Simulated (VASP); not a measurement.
Write the native input for VASP 6.6.1 that does the following.

```yaml
Task: single point
Functional: PBE
Potentials_or_basis: VASP PAW PBE potentials, release 64 (In_d, Sb)
Cutoff: 520 eV
k_mesh: 14 × 14 × 14
Occupations: gaussian, width 0.15 eV
Spin: no spin polarisation
Dipole_correction: no
Further_INCAR_settings: ALGO = Normal; EDIFF = 1e-06; NBANDS = 16
```

The structure of InSb lies in POSCAR:

```
InSb
1.0
    0.0000000000      3.3303898962      3.0639587045
    3.3303898962      0.0000000000      3.0639587045
    3.3303898962      3.3303898962      0.0000000000
In Sb
1 1
Direct
    0.0000000000      0.0000000000      0.0000000000
    0.7500000000      0.7500000000      0.7500000000
```

This cell differs from its parent crystal: ratio of the length along z to the lengths across it x 0.92, volume and fractional coordinates fixed.

One way to write it, as run:

INCAR

```
SYSTEM = InSb
ALGO = Normal ; EDIFF = 1E-6
ENCUT = 520 ; GGA = PE
ISIF = 2 ; ISMEAR = 0
LASPH = .TRUE. ; LCHARG = .FALSE.
LREAL = .FALSE. ; LWAVE = .FALSE.
NBANDS = 16 ; NELM = 80
PREC = Accurate ; SIGMA = 0.15
```

KPOINTS

```
k-points
0
G
  14 14 14
  0 0 0
```

Potentials or basis: VASP PAW PBE potentials, release 64 (In_d, Sb).

Launch:

```sh
$ cat potpaw_PBE.64/In_d/POTCAR potpaw_PBE.64/Sb/POTCAR > POTCAR
$ mpirun -np 1 vasp_std > vasp.out
```

Results of the run:

* Pressure: 3.0 GPa
* Band gap on the k mesh: 0.19 eV (least direct gap 0.36 eV)

Caveat: the cell stands under pressure; semilocal functionals underestimate gaps, and a narrow one can read as zero; spin-orbit coupling is left out, which moves the levels of the heavy elements.

Wall time 2.8 min on 1 thread of Intel(R) Xeon(R) Platinum 8488C (Sapphire Rapids) (shared host), peak memory 0.41 GiB.
